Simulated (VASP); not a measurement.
# CdTe (P1) in VASP: a series of runs

CdTe is run at these levels: PBE; tasks: single point.

Program: VASP 6.6.1. These are calculated values, not measurements. Logs are shortened: lines on timing, memory, paths and dates and some standing lists are left out, and cuts for length are marked.

## 1. The cell of the first run

The typed cell holds 4 atoms: a = 9.283 Å, b = 4.642 Å, c = 4.642 Å, α = 60.00°, β = 60.00°, γ = 60.00°.

## 2. Single point, PBE

Input file INCAR:

```
PREC = Accurate ; ENCUT = 520
EDIFF = 1E-6 ; ISMEAR = -1
SIGMA = 0.08 ; LREAL = F
LASPH = T ; NELM = 60
ALGO = Normal ; ISIF = 2
LWAVE = F ; LCHARG = F
GGA = PE ; NBANDS = 26
```

Input file KPOINTS:

```
regular mesh
0
Gamma
  3 5 5
```

Input file POSCAR:

```
CdTe
1.0
    0.0000000000      6.5642271124      6.5642271124
    3.2821135562      0.0000000000      3.2821135562
    3.2821135562      3.2821135562      0.0000000000
Cd Te
2 2
Direct
    0.0015843449     -0.0118688764      0.0100639419
    0.5101105496     -0.0017188619     -0.0057251218
    0.3683007852      0.7502497881      0.7633538441
    0.8713961144      0.7617207501      0.7328238218
```

Potentials or basis: VASP PAW PBE potentials, release 64 (Cd, Te).

On the command line:

```bash
$ cat potpaw_PBE.64/Cd/POTCAR potpaw_PBE.64/Te/POTCAR > POTCAR
$ mpirun -np 1 vasp_std > vasp.out
```

OUTCAR:

```text
PREC = Accurate
   ENCUT = 520
   EDIFF = 1E-6
   ISMEAR = -1
   LREAL = F
   LASPH = T
   NELM = 60
   ISIF = 2
   GGA = PE

 ion  position               nearest neighbor table
   1  0.002  0.988  0.010-   4 2.74   3 2.78   4 2.90   4 2.93
   2  0.510  0.998  0.994-   4 2.74   3 2.85   3 2.89   3 2.92
   3  0.368  0.750  0.763-   1 2.78   2 2.85   2 2.89   2 2.92
   4  0.871  0.762  0.733-   2 2.74   1 2.74   1 2.90   1 2.93

  LATTYP: Found a trigonal (rhomboedric) cell.
 ALAT       =     8.0395034906
 COS(alpha) =     0.8333333333

  Lattice vectors:

 A1 = (   3.2821135562,  -3.2821135562,  -6.5642271124)
 A2 = (   6.5642271124,  -3.2821135562,  -3.2821135562)
 A3 = (   3.2821135562,  -6.5642271124,  -3.2821135562)

Analysis of symmetry for initial positions (statically):
=====================================================================
 Subroutine PRICEL returns:
 Original cell was already a primitive cell.

 Routine SETGRP: Setting up the symmetry group for a
 trigonal (rhombohedral) supercell.

 Subroutine GETGRP returns: Found  1 space group operations
 (whereof  1 operations were pure point group operations)
 out of a pool of 12 trial point group operations.

The static configuration has the point symmetry C_1 .

Analysis of symmetry for dynamics (positions and initial velocities):
=====================================================================
 Subroutine PRICEL returns:
 Original cell was already a primitive cell.

 Routine SETGRP: Setting up the symmetry group for a
 trigonal (rhombohedral) supercell.

 Subroutine GETGRP returns: Found  1 space group operations
 (whereof  1 operations were pure point group operations)
 out of a pool of 12 trial point group operations.

The dynamic configuration has the point symmetry C_1 .

 Subroutine INISYM returns: Found  1 space group operations
 (whereof  1 operations are pure point group operations),
 and found     1 'primitive' translations

----------------------------------------------------------------------------------------

                                     Primitive cell

  volume of cell :     141.4232

  direct lattice vectors                    reciprocal lattice vectors
     0.000000000  6.564227112  6.564227112    -0.076170430  0.076170430  0.076170430
     3.282113556  0.000000000  3.282113556     0.152340859 -0.152340859  0.152340859
     3.282113556  3.282113556  0.000000000     0.152340859  0.152340859 -0.152340859

  length of vectors
     9.283219009  4.641609504  4.641609504     0.131931054  0.263862109  0.263862109

  position of ions in fractional coordinates (direct lattice)
     0.001584345  0.988131124  0.010063942
     0.510110550  0.998281138  0.994274878
     0.368300785  0.750249788  0.763353844
     0.871396114  0.761720750  0.732823822

  ion indices of the primitive-cell ions
   primitive index   ion index
                 1           1
                 2           2
                 3           3
                 4           4

----------------------------------------------------------------------------------------

 KPOINTS: regular mesh

Automatic generation of k-mesh.
 Grid dimensions read from file:
 generate k-points for:    3    5    5

 Generating k-lattice:

  Cartesian coordinates                     Fractional coordinates (reciprocal lattice)
    -0.025390143  0.025390143  0.025390143     0.333333333  0.000000000  0.000000000
     0.030468172 -0.030468172  0.030468172     0.000000000  0.200000000  0.000000000
     0.030468172  0.030468172 -0.030468172     0.000000000  0.000000000  0.200000000

  Length of vectors
     0.043977018  0.052772422  0.052772422

  Shift w.r.t. Gamma in fractional coordinates (k-lattice)
     0.000000000  0.000000000  0.000000000

 -----------------------------------------------------------------------------
|                                                                             |
|           W    W    AA    RRRRR   N    N  II  N    N   GGGG   !!!           |
|           W    W   A  A   R    R  NN   N  II  NN   N  G    G  !!!           |
|           W    W  A    A  R    R  N N  N  II  N N  N  G       !!!           |
|           W WW W  AAAAAA  RRRRR   N  N N  II  N  N N  G  GGG   !            |
|           WW  WW  A    A  R   R   N   NN  II  N   NN  G    G                |
|           W    W  A    A  R    R  N    N  II  N    N   GGGG   !!!           |
|                                                                             |
|     Your reciprocal lattice and k-lattice belong to different lattice       |
|     classes:                                                                |
|                                                                             |
|        The reciprocal lattice is rhombohedral (trigonal),                   |
|        whereas your k-lattice is base-centered monoclinic.                  |
|                                                                             |
|     Results are often still useful ...                                      |
|                                                                             |
 -----------------------------------------------------------------------------

 WARNING: IBZKPT: internal override: KBLOWUP is changed to .FALSE.
      ... skipping the blow-up phase ...

 Subroutine IBZKPT returns following result:
 ===========================================

 Found     38 irreducible k-points:

 Following reciprocal coordinates:
            Coordinates               Weight
  0.000000  0.000000  0.000000      1.000000
  0.333333  0.000000  0.000000      2.000000
  0.000000  0.200000  0.000000      2.000000
  0.333333  0.200000  0.000000      2.000000
 -0.333333  0.200000  0.000000      2.000000
  0.000000  0.400000  0.000000      2.000000
[... 16 lines left out ...]
 -0.333333 -0.200000  0.200000      2.000000
  0.000000  0.000000  0.400000      2.000000
 [... further k-points ...]
   k-points           NKPTS =     38   k-points in BZ     NKDIM =     38   number of bands    NBANDS=     26
   number of dos      NEDOS =    301   number of ions     NIONS =      4
   total plane-waves  NPLWV =  90720
   dimension x,y,z NGX =    70 NGY =   36 NGZ =   36
   dimension x,y,z NGXF=   140 NGYF=   72 NGZF=   72
   ions per type =               2   2
   NGX,Y,Z   is equivalent  to a cutoff of  12.54, 12.89, 12.89 a.u.
   NGXF,Y,Z  is equivalent  to a cutoff of  25.07, 25.79, 25.79 a.u.
 SYSTEM =  unknown system
   PREC   = accura    normal or accurate (medium, high low for compatibility)
   ISTART =      0    job   : 0-new  1-cont  2-samecut
   ICHARG =      2    charge: 1-file 2-atom 10-const
   ISPIN  =      1    spin polarized calculation?
   LNONCOLLINEAR =      F non collinear calculations
   LSORBIT =      F    spin-orbit coupling
   LASPH  =      T    aspherical Exc in radial PAW
   ENCUT  =  520.0 eV  38.22 Ry    6.18 a.u.  17.26  8.63  8.63*2*pi/ulx,y,z
   NELM   =     60;   NELMIN=  2; NELMDL= -5     # of ELM steps
   EDIFF  = 0.1E-05   stopping-criterion for ELM
   LREAL  =      F    real-space projection
   EDIFFG = 0.1E-04   stopping-criterion for IOM
   NSW    =      0    number of steps for IOM
   IBRION =     -1    ionic relax: 0-MD 1-quasi-New 2-CG
   NFREE  =      0    steps in history (QN), initial steepest desc. (CG)
   ISIF   =      2    stress and relaxation
   ISYM   =      2    0-nonsym 1-usesym 2-fastsym
   POTIM  = 0.5000    time-step for ionic-motion
   TEBEG  =    0.0;   TEEND  =   0.0 temperature during run
   PSTRESS=    0.0 pullay stress
   NELECT =      36.0000    total number of electrons
   NUPDOWN=      -1.0000    fix difference up-down
   EMIN   =  10.00;   EMAX   =-10.00  energy-range for DOS
   EFERMI =   0.00;   METHOD = LEGACY
   ISMEAR =    -1;   SIGMA  =   0.08  broadening in eV -4-tet -1-fermi 0-gaus
   EFERMI_NEDOS =   21; number of points for ismear=-14 and -15
   IALGO  =     38    algorithm
   IMIX   =      4    mixing-type and parameters
     AMIX     =   0.40;   BMIX     =  1.00
     AMIX_MAG =   1.60;   BMIX_MAG =  1.00
  volume/ion in A,a.u.               =      35.36       238.59
  Fermi-wavevector in a.u.,A,eV,Ry     =   1.037533  1.960654 14.646338  1.076475
  Thomas-Fermi vector in A             =   2.171976
   LORBIT       =      0    0 simple, 1 ext, 2 COOP (PROOUT), +10 PAW based schemes
   GGA     = PE    functional components
   LHFCALC =     F    Hartree Fock is set to
   AEXX    =    0.0000 exact exchange contribution
   IVDW    =     0    specifies the selected vdW correction
   LEPSILON=     F    determine dielectric tensor
   LRPA    =     F    only Hartree local field effects (RPA)
 non-spin polarized calculation
  energy-cutoff  :      520.00
  volume of cell :      141.42
 maximum number of plane-waves:      3834
 NGX is ok and might be reduce to    70
   NGX = 35   NGY = 17   NGZ = 17

 number of electron      36.0000004 magnetization

 Free energy of the ion-electron system (eV)
  ---------------------------------------------------
  ext. energy  EPLUGINS =         0.00000000
  ---------------------------------------------------
  free energy    TOTEN  =        -9.51470348 eV

  energy without entropy =       -9.51389874  energy(sigma->0) =       -9.51430111

 E-fermi :   2.4083     XC(G=0):  -8.4131

 val. band max:        2.0737586895   @ k =   0.0000   0.0000   0.0000
 cond. band min:       2.6714473845   @ k =   0.0000   0.0000   0.0000
 fundamental gap:      0.5976886949
 Fermi energy:         2.4082754428

 k-point     1 :       0.0000    0.0000    0.0000
  band No.  band energies     occupation
      1      -8.9970      2.00000
      2      -8.5608      2.00000
      3      -6.2387      2.00000
      4      -6.1944      2.00000
      5      -6.1619      2.00000
      6      -6.0709      2.00000
[... 18 lines left out ...]
     25       7.3897      0.00000
     26       9.1331      0.00000

 k-point     2 :       0.3333    0.0000    0.0000
  band No.  band energies     occupation
      1      -8.9231      2.00000
      2      -8.6321      2.00000
      3      -6.2194      2.00000
      4      -6.1532      2.00000
      5      -6.1290      2.00000
      6      -6.0700      2.00000
[... 630 lines left out ...]
 k-point    24 :       0.0000    0.0000    0.4000
  band No.  band energies     occupation
      1      -8.6937      2.00000
      2      -8.4511      2.00000
      3      -6.1380      2.00000
      4      -6.1076      2.00000
      5      -6.0862      2.00000
      6      -6.0392      2.00000
[... 18 lines left out ...]
     25       9.8069      0.00000
     26      10.1294      0.00000

 [... further k-points ...]

------------------------ aborting loop because EDIFF is reached ----------------------------------------

  FORCE on cell =-STRESS in cart. coord.  units (eV):
  Direction    XX          YY          ZZ          XY          YZ          ZX
  --------------------------------------------------------------------------------------
  -------------------------------------------------------------------------------------
  Total        1.2169454      1.0819428      1.1661863     -0.3099176      0.2696885     -1.0339828
  in kB       13.7867176     12.2572789     13.2116704     -3.5110423      3.0552878    -11.7139433
  external PRESSURE =      13.0852223 kB  Pullay stress =       0.0000000 kB

 VOLUME and BASIS-vectors are now :
 -----------------------------------------------------------------------------
  energy-cutoff  :      520.00
  volume of cell :      141.42
      direct lattice vectors                 reciprocal lattice vectors
     0.000000000  6.564227112  6.564227112    -0.076170430  0.076170430  0.076170430
     3.282113556  0.000000000  3.282113556     0.152340859 -0.152340859  0.152340859
     3.282113556  3.282113556  0.000000000     0.152340859  0.152340859 -0.152340859

 POSITION                                       TOTAL-FORCE (eV/Angst)
 -----------------------------------------------------------------------------------
      3.27619      0.04343      3.25356        -0.108270     -0.534656      0.184151
      6.53980      6.61180      6.62495         0.336813     -0.257468     -0.444224
      4.96782      4.92302      4.88001        -0.238169      0.103331      0.358743
      4.90526      8.12525      8.22010         0.009626      0.688794     -0.098670
 -----------------------------------------------------------------------------------
    total drift:                                0.000083      0.000389     -0.000285

  FREE ENERGIE OF THE ION-ELECTRON SYSTEM (eV)
  ---------------------------------------------------
  free  energy   TOTEN  =        -9.5147034813 eV

  energy  without entropy=       -9.5138987371  energy(sigma->0) =       -9.51430111
```

Run time: 2 min. Hardware: 1 thread of Intel Xeon Platinum 8259CL at 2.50GHz (Skylake/Cascade Lake), shared host; peak memory 0.36 GiB.

Results:

```yaml
Free_energy: -9.5147 eV
Pressure: 1.3 GPa
Largest_force: 0.696 eV/Å
Band_gap_on_the_k_mesh: 0.60 eV
```

Forces in eV/Å, atoms in the order of the input:
```
Cd  -0.108 -0.535  0.184
Cd   0.337 -0.257 -0.444
Te  -0.238  0.103  0.359
Te   0.010  0.689 -0.099
```

Stress tensor (GPa, compression positive):
```
 1.38 -0.35 -1.17
-0.35  1.23  0.31
-1.17  0.31  1.32
```

Caveat: spin-orbit coupling is left out, which moves the levels of the heavy elements.

## 3. Single point, PBE

Input file INCAR:

```
ALGO = Normal
EDIFF = 1E-6
ENCUT = 400
GGA = PE
GGA_COMPAT = F
ISIF = 2
ISMEAR = -1
LASPH = T
LCHARG = T
LELF = T
LREAL = F
LVHAR = T
LWAVE = F
NBANDS = 26
NELM = 120
PREC = Accurate
SIGMA = 0.08
```

Input file KPOINTS:

```
k-points
0
Gamma
  3 5 5
```

Input file POSCAR:

```
CdTe
1.0
    0.0000000000      6.5642271124      6.5642271124
    3.2821135562      0.0000000000      3.2821135562
    3.2821135562      3.2821135562      0.0000000000
Cd Te
2 2
Direct
    0.0015844211     -0.0118693334      0.0100647036
    0.5101110066     -0.0017188619     -0.0057257312
    0.3683006329      0.7502497881      0.7633541488
    0.8713958859      0.7617212071      0.7328233648
```

Potentials or basis: VASP PAW PBE potentials, release 64 (Cd, Te).

On the command line:

```bash
$ cat potpaw_PBE.64/Cd/POTCAR potpaw_PBE.64/Te/POTCAR > POTCAR
$ mpirun -np 1 vasp_std > vasp.out
```

It took 92 s on 1 thread of Intel Xeon Platinum 8488C (Sapphire Rapids), shared host; peak memory 0.26 GiB.

Results (log left out):

- Free energy: -9.5104 eV
- Pressure: 1.0 GPa
- Largest force: 0.696 eV/Å
- Band gap on the k mesh: 0.60 eV

Forces in eV/Å, atoms in the order of the input:
```
Cd  -0.108 -0.535  0.184
Cd   0.337 -0.257 -0.445
Te  -0.238  0.104  0.359
Te   0.010  0.689 -0.099
```

Stress tensor (GPa, compression positive):
```
 1.08 -0.35 -1.17
-0.35  0.93  0.31
-1.17  0.31  1.02
```

Levels at points of the mesh, in eV from the valence-band top:
| k point | band 15 | band 16 | band 17 | band 18 | band 19 | band 20 | band 21 | band 22 |
| --- | --- | --- | --- | --- | --- | --- | --- | --- |
| (0.00, 0.00, 0.00) | -0.74 | -0.15 | -0.03 | 0.00 | 0.60 | 1.85 | 4.48 | 4.55 |

Caveat: spin-orbit coupling is left out, which moves the levels of the heavy elements. PBE gaps usually lie below the measured ones, often by a third to a half.
